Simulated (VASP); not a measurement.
ZnS7:

```xyz
8
Lattice="0.0000 4.4100 4.4100 4.4100 0.0000 4.4100 4.4100 4.4100 0.0000" Properties=species:S:1:pos:R:3 pbc="T T T"
Zn    0.0000    0.0000    0.0000
S     4.4100    2.2050    2.2050
S     2.2050    2.2050    4.4100
S     2.2050    4.4100    2.2050
S     0.0000    2.2050    2.2050
S     2.2050    0.0000    2.2050
S     4.4100    4.4100    4.4100
S     2.2050    2.2050    0.0000
```

```yaml
Program: VASP 6.6.1
Task: relaxation of cell and atoms
Functional: PBE
Potentials_or_basis: VASP PAW PBE potentials, release 64 (Zn, S)
Cutoff: 500 eV
k_mesh: 3 × 3 × 3
Occupations: gaussian, width 0.2 eV
Spin: no spin polarisation
```

At the start: pressure -10.5 GPa; volume 21.44 Å³/atom.

Task: How do energy, volume and symmetry change on relaxing?

Result: Over 3 steps the energy falls by 200.9 meV/atom and the volume is 16.65 Å³/atom (-22.4 %); space group Fm-3m (No. 225, to 0.1 Å) before and after.

Step by step:
```csv
step,energy change (eV),largest force (eV/Å),pressure (GPa),volume (Å³)
1,0.0000,0.0000,-10.51,171.53
2,-1.5459,0.0000,-2.99,138.93
3,-1.6070,0.0000,-0.33,133.18
```

Final structure:
```
Zn S
1.0
     0.00000    4.05320    4.05320
     4.05320    0.00000    4.05320
     4.05320    4.05320    0.00000
Zn S
1 7
Direct
  0.00000 0.00000 0.00000
  0.00000 0.50000 0.50000
  0.50000 0.50000 0.00000
  0.50000 0.00000 0.50000
  0.50000 0.00000 0.00000
  0.00000 0.50000 0.00000
  0.50000 0.50000 0.50000
  0.00000 0.00000 0.50000
```

Caveat: the k points lie up to 0.45 Å⁻¹ apart in the final cell, too coarse for converged energies and pressures of a metal; the volume moved by over 15 % at a fixed basis, so the end points are rough.

The PBE cell relaxation behind this (8 atoms in its input) took 2.8 min of wall time on one MPI rank of Intel Xeon 8481C. Launch command: `mpirun -np 1 vasp_std > vasp.out`. The host was shared with other jobs, which can slow a run.
